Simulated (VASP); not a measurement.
Runs of VASP 6.6.1 on Zn. The structure is that of space group P6_3/mmc (No. 194), or close to it. The cells are those of the table. 

```csv
cell,k mesh,gap on the mesh (eV),pressure (GPa)
"a = 2.578, b = 2.578, c = 9.627 Å, angles 90.0, 90.0, 120.0°, 4 atoms",16 × 16 × 4,none,(a)
"a = 2.504, b = 2.504, c = 9.352 Å, angles 90.0, 90.0, 120.0°, 4 atoms",16 × 16 × 4,none,16.7
"a = 2.542, b = 2.542, c = 9.491 Å, angles 90.0, 90.0, 120.0°, 4 atoms",16 × 16 × 4,none,9.8
"a = 2.614, b = 2.614, c = 9.759 Å, angles 90.0, 90.0, 120.0°, 4 atoms",13 × 13 × 4,none,0.4
```

Alike in all rows: task single point; level r2SCAN; potentials or basis VASP PAW PBE potentials, release 64 (Zn); no spin polarisation; cutoff (eV) 520; smearing fermi-dirac 0.1 eV.

Question: Estimate the missing entries.

Answer: (a) 4.6.

Caveats: the PAW data sets were made with another functional, which shifts forces and pressure a little; the cell stands under pressure (at least some runs); the stress differs along the axes, from 12 to 19 GPa (at least some runs); the stress differs along the axes, from 6 to 12 GPa (at least some runs).

A gap of «none» marks levels without a gap at the run's occupations.

Time and hardware: 4 timed runs behind this (r2SCAN single point; inputs of 4 atoms) took 4.2 to 5.2 min of wall time each, on one MPI rank of Intel Xeon 6975P-C (Granite Rapids). Launch command: `mpirun -np 1 vasp_std > vasp.out`. The hosts were shared with other jobs.
